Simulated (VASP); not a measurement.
# GaAs (F-43m) in VASP: single point with LDA

Aim: the single point of GaAs with LDA.

Everything below comes from runs of VASP 6.6.1. Logs are shortened: lines on timing, memory, paths and dates and some standing lists are left out, and cuts for length are marked.

## (1) The cell of the first run

The structure is cubic, space group F-43m (No. 216). Conventional cell: a = 5.603 Å, b = 5.603 Å, c = 5.603 Å, α = 90.00°, β = 90.00°, γ = 90.00°. Ga (site symmetry -43m) has 4 As at 2.43 Å within 3.2 Å. Within 3.2 Å of As (site symmetry -43m) lie 4 Ga at 2.43 Å.

## (2) Single point, LDA

Contents of INCAR:

```
PREC     = Accurate       # precision mode
ENCUT    = 500            # plane-wave cutoff, eV
EDIFF    = 1E-6           # SCF threshold, eV
ISMEAR   = 0              # smearing method
SIGMA    = 0.02           # smearing width, eV
LREAL    = False          # projectors in reciprocal space
LASPH    = True           # aspherical terms in the spheres
NELM     = 120            # most SCF steps
ALGO     = Normal         # electronic algorithm
ISIF     = 2              # what is computed and relaxed
LWAVE    = False          # write WAVECAR
LCHARG   = False          # write CHGCAR
GGA      = CA             # functional
NBANDS   = 16             # bands
GGA_COMPAT= False
```

Contents of KPOINTS:

```
Automatic mesh
0
Gamma
  18 18 18
```

Contents of POSCAR:

```
GaAs
1.0
    0.0000000000      2.8017155347      2.8017155347
    2.8017155347      0.0000000000      2.8017155347
    2.8017155347      2.8017155347      0.0000000000
Ga As
1 1
Direct
    0.0000000000      0.0000000000      0.0000000000
    0.2500000000      0.2500000000      0.2500000000
```

Potentials or basis: VASP PAW LDA potentials, release 64 (Ga_d, As).

The run is started by

```
cat potpaw_LDA.64/Ga_d/POTCAR potpaw_LDA.64/As/POTCAR > POTCAR
mpirun -np 1 vasp_std > vasp.out
```

OUTCAR:

```text
PREC = Accurate
   ENCUT = 500
   EDIFF = 1E-6
   ISMEAR = 0
   LREAL = False
   LASPH = True
   NELM = 120
   ISIF = 2
   GGA = CA

 ion  position               nearest neighbor table
   1  0.000  0.000  0.000-   2 2.43   2 2.43   2 2.43   2 2.43
   2  0.250  0.250  0.250-   1 2.43   1 2.43   1 2.43   1 2.43

  LATTYP: Found a face centered cubic cell.
 ALAT       =     5.6034310694

  Lattice vectors:

 A1 = (   0.0000000000,   2.8017155347,   2.8017155347)
 A2 = (   2.8017155347,   0.0000000000,   2.8017155347)
 A3 = (   2.8017155347,   2.8017155347,   0.0000000000)

Analysis of symmetry for initial positions (statically):
=====================================================================
 Subroutine PRICEL returns:
 Original cell was already a primitive cell.

 Routine SETGRP: Setting up the symmetry group for a
 face centered cubic supercell.

 Subroutine GETGRP returns: Found 24 space group operations
 (whereof 24 operations were pure point group operations)
 out of a pool of 48 trial point group operations.

The static configuration has the point symmetry T_d .

Analysis of symmetry for dynamics (positions and initial velocities):
=====================================================================
 Subroutine PRICEL returns:
 Original cell was already a primitive cell.

 Routine SETGRP: Setting up the symmetry group for a
 face centered cubic supercell.

 Subroutine GETGRP returns: Found 24 space group operations
 (whereof 24 operations were pure point group operations)
 out of a pool of 48 trial point group operations.

The dynamic configuration has the point symmetry T_d .

 Subroutine INISYM returns: Found 24 space group operations
 (whereof 24 operations are pure point group operations),
 and found     1 'primitive' translations

----------------------------------------------------------------------------------------

                                     Primitive cell

  volume of cell :      43.9847

  direct lattice vectors                    reciprocal lattice vectors
     0.000000000  2.801715535  2.801715535    -0.178462086  0.178462086  0.178462086
     2.801715535  0.000000000  2.801715535     0.178462086 -0.178462086  0.178462086
     2.801715535  2.801715535  0.000000000     0.178462086  0.178462086 -0.178462086

  length of vectors
     3.962224107  3.962224107  3.962224107     0.309105401  0.309105401  0.309105401

  position of ions in fractional coordinates (direct lattice)
     0.000000000  0.000000000  0.000000000
     0.250000000  0.250000000  0.250000000

  ion indices of the primitive-cell ions
   primitive index   ion index
                 1           1
                 2           2

----------------------------------------------------------------------------------------

 KPOINTS: Automatic mesh

Automatic generation of k-mesh.
 Grid dimensions read from file:
 generate k-points for:   18   18   18

 Generating k-lattice:

  Cartesian coordinates                     Fractional coordinates (reciprocal lattice)
    -0.009914560  0.009914560  0.009914560     0.055555556  0.000000000  0.000000000
     0.009914560 -0.009914560  0.009914560     0.000000000  0.055555556  0.000000000
     0.009914560  0.009914560 -0.009914560     0.000000000  0.000000000  0.055555556

  Length of vectors
     0.017172522  0.017172522  0.017172522

  Shift w.r.t. Gamma in fractional coordinates (k-lattice)
     0.000000000  0.000000000  0.000000000

 Subroutine IBZKPT returns following result:
 ===========================================

 Found    195 irreducible k-points:

 Following reciprocal coordinates:
            Coordinates               Weight
  0.000000  0.000000  0.000000      1.000000
  0.055556  0.000000  0.000000      8.000000
  0.111111  0.000000  0.000000      8.000000
  0.166667  0.000000  0.000000      8.000000
  0.222222  0.000000  0.000000      8.000000
  0.277778  0.000000  0.000000      8.000000
[... 16 lines left out ...]
 -0.277778  0.055556  0.000000     24.000000
 -0.222222  0.055556  0.000000     24.000000
 [... further k-points ...]
   k-points           NKPTS =    195   k-points in BZ     NKDIM =    195   number of bands    NBANDS=     16
   number of dos      NEDOS =    301   number of ions     NIONS =      2
   total plane-waves  NPLWV =  27000
   dimension x,y,z NGX =    30 NGY =   30 NGZ =   30
   dimension x,y,z NGXF=    60 NGYF=   60 NGZF=   60
   ions per type =               1   1
   NGX,Y,Z   is equivalent  to a cutoff of  12.59, 12.59, 12.59 a.u.
   NGXF,Y,Z  is equivalent  to a cutoff of  25.17, 25.17, 25.17 a.u.
 SYSTEM =  unknown system
   PREC   = accura    normal or accurate (medium, high low for compatibility)
   ISTART =      0    job   : 0-new  1-cont  2-samecut
   ICHARG =      2    charge: 1-file 2-atom 10-const
   ISPIN  =      1    spin polarized calculation?
   LNONCOLLINEAR =      F non collinear calculations
   LSORBIT =      F    spin-orbit coupling
   LASPH  =      T    aspherical Exc in radial PAW
   ENCUT  =  500.0 eV  36.75 Ry    6.06 a.u.   7.22  7.22  7.22*2*pi/ulx,y,z
   NELM   =    120;   NELMIN=  2; NELMDL= -5     # of ELM steps
   EDIFF  = 0.1E-05   stopping-criterion for ELM
   LREAL  =      F    real-space projection
   EDIFFG = 0.1E-04   stopping-criterion for IOM
   NSW    =      0    number of steps for IOM
   IBRION =     -1    ionic relax: 0-MD 1-quasi-New 2-CG
   NFREE  =      0    steps in history (QN), initial steepest desc. (CG)
   ISIF   =      2    stress and relaxation
   ISYM   =      2    0-nonsym 1-usesym 2-fastsym
   POTIM  = 0.5000    time-step for ionic-motion
   TEBEG  =    0.0;   TEEND  =   0.0 temperature during run
   PSTRESS=    0.0 pullay stress
   NELECT =      18.0000    total number of electrons
   NUPDOWN=      -1.0000    fix difference up-down
   EMIN   =  10.00;   EMAX   =-10.00  energy-range for DOS
   EFERMI =   0.00;   METHOD = LEGACY
   ISMEAR =     0;   SIGMA  =   0.02  broadening in eV -4-tet -1-fermi 0-gaus
   EFERMI_NEDOS =   21; number of points for ismear=-14 and -15
   IALGO  =     38    algorithm
   IMIX   =      4    mixing-type and parameters
     AMIX     =   0.40;   BMIX     =  1.00
     AMIX_MAG =   1.60;   BMIX_MAG =  1.00
  volume/ion in A,a.u.               =      21.99       148.41
  Fermi-wavevector in a.u.,A,eV,Ry     =   1.215435  2.296839 20.099635  1.477281
  Thomas-Fermi vector in A             =   2.350822
   LORBIT       =      0    0 simple, 1 ext, 2 COOP (PROOUT), +10 PAW based schemes
   GGA     = CA    functional components
   LHFCALC =     F    Hartree Fock is set to
   AEXX    =    0.0000 exact exchange contribution
   IVDW    =     0    specifies the selected vdW correction
   LEPSILON=     F    determine dielectric tensor
   LRPA    =     F    only Hartree local field effects (RPA)
 non-spin polarized calculation
 Gauss-broadening in eV      SIGMA  =   0.02
  energy-cutoff  :      500.00
  volume of cell :       43.98
 maximum number of plane-waves:      1139
 NGX is ok and might be reduce to    30

 number of electron      18.0000013 magnetization

 Free energy of the ion-electron system (eV)
  ---------------------------------------------------
  ext. energy  EPLUGINS =         0.00000000
  ---------------------------------------------------
  free energy    TOTEN  =        -9.64239030 eV

  energy without entropy =       -9.64239030  energy(sigma->0) =       -9.64239030

 E-fermi :   4.2240     XC(G=0): -10.0313

 val. band max:        4.0589958822   @ k =   0.0000   0.0000   0.0000
 cond. band min:       4.5943411361   @ k =   0.0000   0.0000   0.0000
 fundamental gap:      0.5353452539
 Fermi energy:         4.2239765209

 k-point     1 :       0.0000    0.0000    0.0000
  band No.  band energies     occupation
      1     -10.9184      2.00000
      2     -10.9184      2.00000
      3     -10.9184      2.00000
      4     -10.8335      2.00000
      5     -10.8335      2.00000
      6      -8.9005      2.00000
[... 8 lines left out ...]
     15      14.2982      0.00000
     16      14.2982      0.00000

 k-point     2 :       0.0556    0.0000    0.0000
  band No.  band energies     occupation
      1     -10.9215      2.00000
      2     -10.9176      2.00000
      3     -10.9176      2.00000
      4     -10.8336      2.00000
      5     -10.8336      2.00000
      6      -8.8626      2.00000
[... 8 lines left out ...]
     15      13.9587      0.00000
     16      13.9587      0.00000

 k-point     3 :       0.1111    0.0000    0.0000
  band No.  band energies     occupation
      1     -10.9302      2.00000
      2     -10.9153      2.00000
      3     -10.9153      2.00000
      4     -10.8337      2.00000
      5     -10.8337      2.00000
      6      -8.7503      2.00000
[... 8 lines left out ...]
     15      13.4658      0.00000
     16      13.4658      0.00000

 k-point     4 :       0.1667    0.0000    0.0000
  band No.  band energies     occupation
      1     -10.9429      2.00000
      2     -10.9120      2.00000
      3     -10.9120      2.00000
      4     -10.8337      2.00000
      5     -10.8337      2.00000
      6      -8.5679      2.00000
[... 8 lines left out ...]
     15      13.1265      0.00000
     16      13.1265      0.00000
[... 324 lines left out ...]
 k-point    22 :      -0.3333    0.0556    0.0000
  band No.  band energies     occupation
      1     -10.9900      2.00000
      2     -10.9003      2.00000
      3     -10.8994      2.00000
      4     -10.8330      2.00000
      5     -10.8305      2.00000
      6      -7.5688      2.00000
[... 8 lines left out ...]
     15      13.4589      0.00000
     16      14.8038      0.00000

 k-point    23 :      -0.2778    0.0556    0.0000
  band No.  band energies     occupation
      1     -10.9782      2.00000
      2     -10.9033      2.00000
      3     -10.9018      2.00000
      4     -10.8342      2.00000
      5     -10.8313      2.00000
      6      -7.8929      2.00000
[... 8 lines left out ...]
     15      12.9057      0.00000
     16      14.1652      0.00000

 k-point    24 :      -0.2222    0.0556    0.0000
  band No.  band energies     occupation
      1     -10.9644      2.00000
      2     -10.9070      2.00000
      3     -10.9050      2.00000
      4     -10.8349      2.00000
      5     -10.8321      2.00000
      6      -8.1988      2.00000
[... 8 lines left out ...]
     15      12.9665      0.00000
     16      13.8189      0.00000

 [... further k-points ...]

------------------------ aborting loop because EDIFF is reached ----------------------------------------

  FORCE on cell =-STRESS in cart. coord.  units (eV):
  Direction    XX          YY          ZZ          XY          YZ          ZX
  --------------------------------------------------------------------------------------
  -------------------------------------------------------------------------------------
  Total        0.0866731      0.0866731      0.0866731     -0.0000000     -0.0000000      0.0000000
  in kB        3.1571332      3.1571332      3.1571332     -0.0000000     -0.0000000      0.0000000
  external PRESSURE =       3.1571332 kB  Pullay stress =       0.0000000 kB

 VOLUME and BASIS-vectors are now :
 -----------------------------------------------------------------------------
  energy-cutoff  :      500.00
  volume of cell :       43.98
      direct lattice vectors                 reciprocal lattice vectors
     0.000000000  2.801715535  2.801715535    -0.178462086  0.178462086  0.178462086
     2.801715535  0.000000000  2.801715535     0.178462086 -0.178462086  0.178462086
     2.801715535  2.801715535  0.000000000     0.178462086  0.178462086 -0.178462086

 POSITION                                       TOTAL-FORCE (eV/Angst)
 -----------------------------------------------------------------------------------
      0.00000      0.00000      0.00000         0.000000      0.000000      0.000000
      1.40086      1.40086      1.40086        -0.000000     -0.000000      0.000000
 -----------------------------------------------------------------------------------
    total drift:                               -0.000000     -0.000000     -0.000000

  FREE ENERGIE OF THE ION-ELECTRON SYSTEM (eV)
  ---------------------------------------------------
  free  energy   TOTEN  =        -9.6423903034 eV

  energy  without entropy=       -9.6423903034  energy(sigma->0) =       -9.64239030
```

It used 160 s of CPU time on 1 thread of Intel Xeon 8481C, on a shared host.

Results:

| Property | Result |
| --- | --- |
| Free energy | -9.6424 eV |
| Pressure | 0.3 GPa |
| Band gap on the k mesh | 0.54 eV |

Caveat: semilocal functionals underestimate gaps, and a narrow one can read as zero. A k mesh can miss the band edges.
